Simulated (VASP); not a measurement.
Here is a VASP 6.6.1 calculation.

File INCAR:

```
PREC = Accurate
ENCUT = 500
EDIFF = 1E-6
ISMEAR = 0
SIGMA = 0.03
LREAL = F
LASPH = T
NELM = 120
ALGO = Normal
ISIF = 2
LWAVE = F
LCHARG = F
GGA = PS
NBANDS = 31
GGA_COMPAT = F
```

File KPOINTS:

```
regular mesh
0
Gamma
  6 6 6
```

Contents of POSCAR:

```
Si7Ge
1.0
    5.5341746834     -0.3553613727      0.0075538135
   -0.3553613727      5.3472351020     -0.1232257547
    0.0075538135     -0.1232257547      5.4961207757
Si Ge
7 1
Direct
    0.2488063767      0.2524124904      0.2545386808
    0.0010414688      0.5002632889      0.5020632476
    0.4997923707      0.4986249037     -0.0027550320
    0.5012219444     -0.0000119276      0.4998286670
    0.7510857399      0.2527505378      0.7471662917
    0.7453235490      0.7475762144      0.2535298849
    0.2529593576      0.7473622436      0.7462473248
   -0.0002308071      0.0010222489     -0.0006190648
```

Potentials or basis: VASP PAW PBE potentials, release 64 (Si, Ge_d).

Run with:

```bash
$ cat potpaw_PBE.64/Si/POTCAR potpaw_PBE.64/Ge_d/POTCAR > POTCAR
$ mpirun -np 1 vasp_std > vasp.out
```

Estimate the pressure.

2.2 GPa.

Estimate the band gap on the k mesh.

zero (bands 21 and 22 overlap by 0.06 eV).

What does it give for the largest force?

1.666 eV/Å.

Stress tensor (GPa, compression positive):
```
 1.26 13.17  1.06
13.17  4.10  4.89
 1.06  4.89  1.32
```

Caveat: semilocal functionals underestimate gaps, and a narrow one can read as zero; the PAW data sets were made with another functional, which shifts forces and pressure a little.

The PBEsol single point behind this (8 atoms in its input) took 6 min on one MPI rank of virtual AMD Turin. The host was shared, so the time is rough.
